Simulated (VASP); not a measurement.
# Nb in VASP: a series of runs

Runs on Nb. Level: PBE. Tasks: single point, relaxation of the atoms.

Everything below comes from runs of VASP 6.6.1. Logs are shortened: lines on timing, memory, paths and dates and some standing lists are left out, and cuts for length are marked.

## Step 1: The cell of the first run

The cell holds a slab with vacuum, 4 atoms: a = 3.311 Å, b = 3.311 Å, c = 21.799 Å, α = 90.00°, β = 90.00°, γ = 90.00°.

## Step 2: Single point, PBE

The input, INCAR:

```
PREC = Accurate
ENCUT = 400
EDIFF = 1E-6
ISMEAR = 0
SIGMA = 0.1
LREAL = False
LASPH = True
NELM = 120
ALGO = Normal
ISIF = 2
LWAVE = False
LCHARG = True
LDIPOL = True
IDIPOL = 3
DIPOL = 0.5 0.5 0.295
GGA = PE
LELF = True
LVHAR = True
LVACPOTAV = True
NBANDS = 34
GGA_COMPAT = False
NELMDL = -8
```

The input, KPOINTS:

```
Automatic mesh
0
Gamma
  8 8 1
```

The input, POSCAR:

```
Nb
1.0
    3.3111160015      0.0000000000      0.0000000000
    0.0000000000      3.3111160015      0.0000000000
    0.0000000000      0.0000000000     21.7993006655
Nb
4
Direct
    0.5000000000      0.5000000000      0.1834921249
    0.0000000000      0.0000000000      0.2594375887
    0.5000000000      0.5000000000      0.3336918596
    0.0000000000      0.0000000000      0.4036505941
```

Potentials or basis: VASP PAW PBE potentials, release 64 (Nb_sv).

Launch:

```
$ cat potpaw_PBE.64/Nb_sv/POTCAR > POTCAR
$ mpirun -np 1 vasp_std > vasp.out
```

OUTCAR:

```text
PREC = Accurate
   ENCUT = 400
   EDIFF = 1E-6
   ISMEAR = 0
   LREAL = False
   LASPH = True
   NELM = 120
   ISIF = 2
   GGA = PE
   NELMDL = -8

 ion  position               nearest neighbor table
   1  0.500  0.500  0.183-   2 2.87   2 2.87   2 2.87   2 2.87
   2  0.000  0.000  0.259-   3 2.85   3 2.85   3 2.85   3 2.85   1 2.87   1 2.87   1 2.87   1 2.87

   3  0.500  0.500  0.334-   4 2.79   4 2.79   4 2.79   4 2.79   2 2.85   2 2.85   2 2.85   2 2.85

   4  0.000  0.000  0.404-   3 2.79   3 2.79   3 2.79   3 2.79

  LATTYP: Found a simple tetragonal cell.
 ALAT       =     3.3111160015
 C/A-ratio  =     6.5836716852

  Lattice vectors:

 A1 = (   3.3111160015,   0.0000000000,   0.0000000000)
 A2 = (   0.0000000000,   3.3111160015,   0.0000000000)
 A3 = (   0.0000000000,   0.0000000000,  21.7993006655)

Analysis of symmetry for initial positions (statically):
=====================================================================
 Subroutine PRICEL returns:
 Original cell was already a primitive cell.

 Routine SETGRP: Setting up the symmetry group for a
 simple tetragonal supercell.

 Subroutine GETGRP returns: Found  8 space group operations
 (whereof  8 operations were pure point group operations)
 out of a pool of 16 trial point group operations.

The static configuration has the point symmetry C_4v.

Analysis of symmetry for dynamics (positions and initial velocities):
=====================================================================
 Subroutine PRICEL returns:
 Original cell was already a primitive cell.

 Routine SETGRP: Setting up the symmetry group for a
 simple tetragonal supercell.

 Subroutine GETGRP returns: Found  8 space group operations
 (whereof  8 operations were pure point group operations)
 out of a pool of 16 trial point group operations.

The dynamic configuration has the point symmetry C_4v.

 Subroutine INISYM returns: Found  8 space group operations
 (whereof  8 operations are pure point group operations),
 and found     1 'primitive' translations

----------------------------------------------------------------------------------------

                                     Primitive cell

  volume of cell :     238.9964

  direct lattice vectors                    reciprocal lattice vectors
     3.311116001  0.000000000  0.000000000     0.302012977  0.000000000  0.000000000
     0.000000000  3.311116001  0.000000000     0.000000000  0.302012977  0.000000000
     0.000000000  0.000000000 21.799300665     0.000000000  0.000000000  0.045873031

  length of vectors
     3.311116001  3.311116001 21.799300665     0.302012977  0.302012977  0.045873031

  position of ions in fractional coordinates (direct lattice)
     0.500000000  0.500000000  0.183492125
     0.000000000  0.000000000  0.259437589
     0.500000000  0.500000000  0.333691860
     0.000000000  0.000000000  0.403650594

  ion indices of the primitive-cell ions
   primitive index   ion index
                 1           1
                 2           2
                 3           3
                 4           4

----------------------------------------------------------------------------------------

 KPOINTS: Automatic mesh

Automatic generation of k-mesh.
 Grid dimensions read from file:
 generate k-points for:    8    8    1

 Generating k-lattice:

  Cartesian coordinates                     Fractional coordinates (reciprocal lattice)
     0.037751622  0.000000000  0.000000000     0.125000000  0.000000000  0.000000000
     0.000000000  0.037751622  0.000000000     0.000000000  0.125000000  0.000000000
     0.000000000  0.000000000  0.045873031     0.000000000  0.000000000  1.000000000

  Length of vectors
     0.037751622  0.037751622  0.045873031

  Shift w.r.t. Gamma in fractional coordinates (k-lattice)
     0.000000000  0.000000000  0.000000000

 Subroutine IBZKPT returns following result:
 ===========================================

 Found     15 irreducible k-points:

 Following reciprocal coordinates:
            Coordinates               Weight
  0.000000  0.000000  0.000000      1.000000
  0.125000  0.000000  0.000000      4.000000
  0.250000  0.000000  0.000000      4.000000
  0.375000  0.000000  0.000000      4.000000
  0.500000  0.000000  0.000000      2.000000
  0.125000  0.125000  0.000000      4.000000
  0.250000  0.125000  0.000000      8.000000
  0.375000  0.125000  0.000000      8.000000
  0.500000  0.125000  0.000000      4.000000
  0.250000  0.250000  0.000000      4.000000
  0.375000  0.250000  0.000000      8.000000
  0.500000  0.250000  0.000000      4.000000
  0.375000  0.375000  0.000000      4.000000
  0.500000  0.375000  0.000000      4.000000
  0.500000  0.500000  0.000000      1.000000
   k-points           NKPTS =     15   k-points in BZ     NKDIM =     15   number of bands    NBANDS=     34
   number of dos      NEDOS =    301   number of ions     NIONS =      4
   total plane-waves  NPLWV =  82944
   dimension x,y,z NGX =    24 NGY =   24 NGZ =  144
   dimension x,y,z NGXF=    48 NGYF=   48 NGZF=  288
   ions per type =               4
   NGX,Y,Z   is equivalent  to a cutoff of  12.05, 12.05, 10.98 a.u.
   NGXF,Y,Z  is equivalent  to a cutoff of  24.10, 24.10, 21.96 a.u.
 SYSTEM =  unknown system
   PREC   = accura    normal or accurate (medium, high low for compatibility)
   ISTART =      0    job   : 0-new  1-cont  2-samecut
   ICHARG =      2    charge: 1-file 2-atom 10-const
   ISPIN  =      1    spin polarized calculation?
   LNONCOLLINEAR =      F non collinear calculations
   LSORBIT =      F    spin-orbit coupling
   LASPH  =      T    aspherical Exc in radial PAW
   ENCUT  =  400.0 eV  29.40 Ry    5.42 a.u.   5.40  5.40 35.55*2*pi/ulx,y,z
   NELM   =    120;   NELMIN=  2; NELMDL= -8     # of ELM steps
   EDIFF  = 0.1E-05   stopping-criterion for ELM
   LREAL  =      F    real-space projection
   EDIFFG = 0.1E-04   stopping-criterion for IOM
   NSW    =      0    number of steps for IOM
   IBRION =     -1    ionic relax: 0-MD 1-quasi-New 2-CG
   NFREE  =      0    steps in history (QN), initial steepest desc. (CG)
   ISIF   =      2    stress and relaxation
   ISYM   =      2    0-nonsym 1-usesym 2-fastsym
   POTIM  = 0.5000    time-step for ionic-motion
   TEBEG  =    0.0;   TEEND  =   0.0 temperature during run
   PSTRESS=    0.0 pullay stress
   NELECT =      52.0000    total number of electrons
   NUPDOWN=      -1.0000    fix difference up-down
   EMIN   =  10.00;   EMAX   =-10.00  energy-range for DOS
   EFERMI =   0.00;   METHOD = LEGACY
   ISMEAR =     0;   SIGMA  =   0.10  broadening in eV -4-tet -1-fermi 0-gaus
   EFERMI_NEDOS =   21; number of points for ismear=-14 and -15
   IALGO  =     38    algorithm
   IMIX   =      4    mixing-type and parameters
     AMIX     =   0.40;   BMIX     =  1.00
     AMIX_MAG =   1.60;   BMIX_MAG =  1.00
  volume/ion in A,a.u.               =      59.75       403.21
  Fermi-wavevector in a.u.,A,eV,Ry     =   0.984643  1.860706 13.191147  0.969522
  Thomas-Fermi vector in A             =   2.115891
   LORBIT       =      0    0 simple, 1 ext, 2 COOP (PROOUT), +10 PAW based schemes
   GGA     = PE    functional components
   LHFCALC =     F    Hartree Fock is set to
   AEXX    =    0.0000 exact exchange contribution
   IVDW    =     0    specifies the selected vdW correction
   LEPSILON=     F    determine dielectric tensor
   LRPA    =     F    only Hartree local field effects (RPA)
 non-spin polarized calculation
 Gauss-broadening in eV      SIGMA  =   0.10
  energy-cutoff  :      400.00
  volume of cell :      239.00
 maximum number of plane-waves:      4385
 NGX is ok and might be reduce to    24

 dipolmoment           0.000000      0.000000      0.000946 electrons x Angstroem

 number of electron      52.0000001 magnetization

 dipolmoment           0.000000      0.000000     -0.005970 electrons x Angstroem

 Free energy of the ion-electron system (eV)
  ---------------------------------------------------
  ext. energy  EPLUGINS =         0.00000000
  ---------------------------------------------------
  free energy    TOTEN  =       -37.29420938 eV

  energy without entropy =      -37.25198984  energy(sigma->0) =      -37.27309961

 E-fermi :   1.0755     XC(G=0):  -4.8436

 val. band max:        1.0737430586   @ k =   0.5000   0.0000   0.0000
 cond. band min:       1.0810531155   @ k =   0.3750   0.0000   0.0000
 fundamental gap:      0.0073100569
 Fermi energy:         1.0754772658

 k-point     1 :       0.0000    0.0000    0.0000
  band No.  band energies     occupation
      1     -54.0825      2.00000
      2     -53.9795      2.00000
      3     -53.4775      2.00000
      4     -53.2140      2.00000
      5     -30.2459      2.00000
      6     -30.1512      2.00000
[... 26 lines left out ...]
     33       2.5468      0.00000
     34       3.2000      0.00000

 k-point     2 :       0.1250    0.0000    0.0000
  band No.  band energies     occupation
      1     -54.0776      2.00000
      2     -53.9732      2.00000
      3     -53.4717      2.00000
      4     -53.2209      2.00000
      5     -30.2705      2.00000
      6     -30.1598      2.00000
[... 26 lines left out ...]
     33       3.2387      0.00000
     34       3.3632      0.00000

 k-point     3 :       0.2500    0.0000    0.0000
  band No.  band energies     occupation
      1     -54.0659      2.00000
      2     -53.9578      2.00000
      3     -53.4556      2.00000
      4     -53.2394      2.00000
      5     -30.3279      2.00000
      6     -30.2530      2.00000
[... 26 lines left out ...]
     33       3.2329      0.00000
     34       3.4768      0.00000
[... 371 lines left out ...]
 k-point    14 :       0.5000    0.3750    0.0000
  band No.  band energies     occupation
      1     -54.0343      2.00000
      2     -53.9201      2.00000
      3     -53.4084      2.00000
      4     -53.2572      2.00000
      5     -30.3786      2.00000
      6     -30.3759      2.00000
[... 26 lines left out ...]
     33       4.2576      0.00000
     34       4.2612      0.00000

 k-point    15 :       0.5000    0.5000    0.0000
  band No.  band energies     occupation
      1     -54.0317      2.00000
      2     -53.9174      2.00000
      3     -53.4055      2.00000
      4     -53.2543      2.00000
      5     -30.4143      2.00000
      6     -30.4143      2.00000
[... 26 lines left out ...]
     33       4.3933      0.00000
     34       4.4136      0.00000

------------------------ aborting loop because EDIFF is reached ----------------------------------------

  FORCE on cell =-STRESS in cart. coord.  units (eV):
  Direction    XX          YY          ZZ          XY          YZ          ZX
  --------------------------------------------------------------------------------------
  -------------------------------------------------------------------------------------
  Total       -4.2072245     -4.2072245     -1.6453746      0.0000000      0.0000000     -0.0000000
  in kB      -28.2042731    -28.2042731    -11.0302159      0.0000000      0.0000000     -0.0000000
  external PRESSURE =     -22.4795874 kB  Pullay stress =       0.0000000 kB

 VOLUME and BASIS-vectors are now :
 -----------------------------------------------------------------------------
  energy-cutoff  :      400.00
  volume of cell :      239.00
      direct lattice vectors                 reciprocal lattice vectors
     3.311116001  0.000000000  0.000000000     0.302012977  0.000000000  0.000000000
     0.000000000  3.311116001  0.000000000     0.000000000  0.302012977  0.000000000
     0.000000000  0.000000000 21.799300665     0.000000000  0.000000000  0.045873031

 POSITION                                       TOTAL-FORCE (eV/Angst)
 -----------------------------------------------------------------------------------
      1.65556      1.65556      4.00000        -0.000000      0.000000      0.720119
      0.00000      0.00000      5.65556        -0.000000     -0.000000     -0.764779
      1.65556      1.65556      7.27425         0.000000     -0.000000      0.141813
      0.00000      0.00000      8.79930        -0.000000     -0.000000     -0.097152
 -----------------------------------------------------------------------------------
    total drift:                                0.000000     -0.000000      0.001246

  FREE ENERGIE OF THE ION-ELECTRON SYSTEM (eV)
  ---------------------------------------------------
  free  energy   TOTEN  =       -37.2942093831 eV

  energy  without entropy=      -37.2519898404  energy(sigma->0) =      -37.27309961

 vacuum level on the upper side and lower side of the slab         4.674         4.774
```

Run time: 2.4 min. Hardware: 1 thread of Intel Xeon 8481C, shared host; peak memory 0.29 GiB.

What came out:

```yaml
Free_energy: -37.2942 eV
Largest_force: 0.765 eV/Å
Band_gap_on_the_k_mesh: zero (bands 26 and 27 overlap by 0.17 eV)
```

Forces in eV/Å, atoms in the order of the input:
```
Nb   0.000  0.000  0.720
Nb   0.000  0.000 -0.765
Nb   0.000  0.000  0.142
Nb   0.000  0.000 -0.097
```

## Step 3: Relaxation of the atoms, PBE

This run uses another cell than the first one.

The input, INCAR:

```
SYSTEM = Nb
PREC = Accurate ; ENCUT = 520
EDIFF = 1E-6 ; ISMEAR = 0
SIGMA = 0.1 ; LREAL = .FALSE.
LASPH = .TRUE. ; NELM = 60
ALGO = Normal ; ISIF = 2
LWAVE = .FALSE. ; LCHARG = .FALSE.
LDIPOL = .TRUE. ; IDIPOL = 3
DIPOL = 0.5 0.5 0.500 ; GGA = PE
IBRION = 2 ; NSW = 70
EDIFFG = -0.03
```

The input, KPOINTS:

```
Automatic mesh
0
G
  9 9 1
  0 0 0
```

The input, POSCAR:

```
Nb
1.0
    3.3111160015      0.0000000000      0.0000000000
    0.0000000000      3.3111160015      0.0000000000
    0.0000000000      0.0000000000     18.9666740023
Nb
4
Selective dynamics
Direct
    0.5000000000      0.5000000000      0.3690683986  F F F
    0.0000000000      0.0000000000      0.4563561329  F F F
    0.5000000000      0.5000000000      0.5436438671  T T T
    0.0000000000      0.0000000000      0.6309316014  T T T
```

Potentials or basis: VASP PAW PBE potentials, release 64 (Nb_sv).

Launch:

```
$ cat potpaw_PBE.64/Nb_sv/POTCAR > POTCAR
$ mpirun -np 1 vasp_std > vasp.out
```

OUTCAR:

```text
SYSTEM = Nb
   PREC = Accurate
   ENCUT = 520
   EDIFF = 1E-6
   ISMEAR = 0
   LREAL = .FALSE.
   LASPH = .TRUE.
   NELM = 60
   ISIF = 2
   GGA = PE
   IBRION = 2
   NSW = 70
   EDIFFG = -0.03

 ion  position               nearest neighbor table
   1  0.500  0.500  0.369-   2 2.87   2 2.87   2 2.87   2 2.87
   2  0.000  0.000  0.456-   3 2.87   3 2.87   3 2.87   3 2.87   1 2.87   1 2.87   1 2.87   1 2.87

   3  0.500  0.500  0.544-   2 2.87   2 2.87   2 2.87   2 2.87   4 2.87   4 2.87   4 2.87   4 2.87

   4  0.000  0.000  0.631-   3 2.87   3 2.87   3 2.87   3 2.87

  LATTYP: Found a simple tetragonal cell.
 ALAT       =     3.3111160015
 C/A-ratio  =     5.7281816746

  Lattice vectors:

 A1 = (   3.3111160015,   0.0000000000,   0.0000000000)
 A2 = (   0.0000000000,   3.3111160015,   0.0000000000)
 A3 = (   0.0000000000,   0.0000000000,  18.9666740023)

Analysis of symmetry for initial positions (statically):
=====================================================================
 Subroutine PRICEL returns:
 Original cell was already a primitive cell.

[... 256 lines left out ...]

 dipolmoment           0.000000      0.000000      0.033989 electrons x Angstroem

--------------------------------------- Ionic step        3  -------------------------------------------

 number of electron      52.0000003 magnetization

------------------------ aborting loop because EDIFF is reached ----------------------------------------
[... 109 lines left out ...]
--------------------------------------- Ionic step        6  -------------------------------------------

 number of electron      52.0000003 magnetization

 dipolmoment           0.000000      0.000000     -0.007096 electrons x Angstroem

 Free energy of the ion-electron system (eV)
  ---------------------------------------------------
  ext. energy  EPLUGINS =         0.00000000
  ---------------------------------------------------
  free energy    TOTEN  =       -37.31322441 eV

  energy without entropy =      -37.27388930  energy(sigma->0) =      -37.29355686

 E-fermi :   1.7993     XC(G=0):  -5.5495

 val. band max:        1.7981835730   @ k =   0.4444   0.1111   0.0000
 cond. band min:       1.8215942293   @ k =   0.2222   0.2222   0.0000
 fundamental gap:      0.0234106563
 Fermi energy:         1.7992997290

 k-point     1 :       0.0000    0.0000    0.0000
  band No.  band energies     occupation
      1     -53.3596      2.00000
      2     -53.2531      2.00000
      3     -52.7627      2.00000
      4     -52.4939      2.00000
      5     -29.5183      2.00000
      6     -29.4200      2.00000
[... 499 lines left out ...]
     30       3.8477      0.00000
     31       3.8749      0.00000

------------------------ aborting loop because EDIFF is reached ----------------------------------------

 vacuum level on the upper side and lower side of the slab       (xc-potential included)        -0.226        -0.138

  FORCE on cell =-STRESS in cart. coord.  units (eV):
  Direction    XX          YY          ZZ          XY          YZ          ZX
  --------------------------------------------------------------------------------------
  -------------------------------------------------------------------------------------
  Total       -3.9393216     -3.9393216     -1.0493205      0.0000000      0.0000000      0.0000000
  in kB      -30.3523307    -30.3523307     -8.0849765      0.0000000      0.0000000      0.0000000
  external PRESSURE =     -22.9298793 kB  Pullay stress =       0.0000000 kB
[... 19 lines left out ...]
  FREE ENERGIE OF THE ION-ELECTRON SYSTEM (eV)
  ---------------------------------------------------
  free  energy   TOTEN  =       -37.3132244141 eV

  energy  without entropy=      -37.2738892986  energy(sigma->0) =      -37.29355686

 reached required accuracy - stopping structural energy minimisation

 vacuum level on the upper side and lower side of the slab         5.177         5.285
```

OSZICAR:

```text
N       E                     dE             d eps       ncg     rms          rms(c)
DAV:   1     0.584772919753E+03    0.58477E+03   -0.29165E+04  1186   0.152E+03
DAV:   2     0.128423936010E+02   -0.57193E+03   -0.56209E+03  1231   0.598E+02
DAV:   3    -0.376183497544E+02   -0.50461E+02   -0.49877E+02  1534   0.116E+02
DAV:   4    -0.422349362683E+02   -0.46166E+01   -0.45802E+01  1540   0.357E+01
[... 91 lines left out ...]
DAV:  14    -0.373132181460E+02   -0.40233E-05   -0.18481E-06   872   0.623E-03    0.202E-03
DAV:  15    -0.373132220558E+02   -0.39097E-05   -0.15992E-06   847   0.546E-03    0.854E-04
DAV:  16    -0.373132232151E+02   -0.11593E-05   -0.34565E-07   761   0.368E-03    0.486E-04
DAV:  17    -0.373132242514E+02   -0.10363E-05   -0.32646E-07   719   0.289E-03    0.225E-04
DAV:  18    -0.373132244141E+02   -0.16273E-06   -0.11874E-07   663   0.237E-03
   6 F= -.37313224E+02 E0= -.37293557E+02  d E =-.188074E-01
```

Run time: 12 min. Hardware: 1 thread of Intel Xeon 8481C, shared host; peak memory 0.36 GiB.

What came out:

```yaml
Free_energy: -37.3132 eV
Energy_gained_by_relaxing: 16.3 meV/atom
Ionic_steps: 6
Band_gap_on_the_k_mesh: zero (bands 26 and 27 overlap by 0.17 eV)
```

Step by step:
```csv
step,energy change (eV),largest force on free atoms (eV/Å),pressure (GPa)
1,0.0000,0.7483,-3.96
2,-0.0248,0.5619,-3.64
3,-0.0460,0.4876,-2.82
4,-0.0465,0.4102,-2.95
5,-0.0571,0.2821,-2.75
6,-0.0653,0.0229,-2.29
```

Final structure:
```xyz
4
Lattice="3.3111 0.0000 0.0000 0.0000 3.3111 0.0000 0.0000 0.0000 18.9667" Properties=species:S:1:pos:R:3 pbc="T T T"
Nb    1.6556    1.6556    7.0000
Nb    0.0000    0.0000    8.6556
Nb    1.6556    1.6556   10.2681
Nb    0.0000    0.0000   11.7853
```

The gap in the log of VASP goes by the Fermi energy; the results here count the filled bands.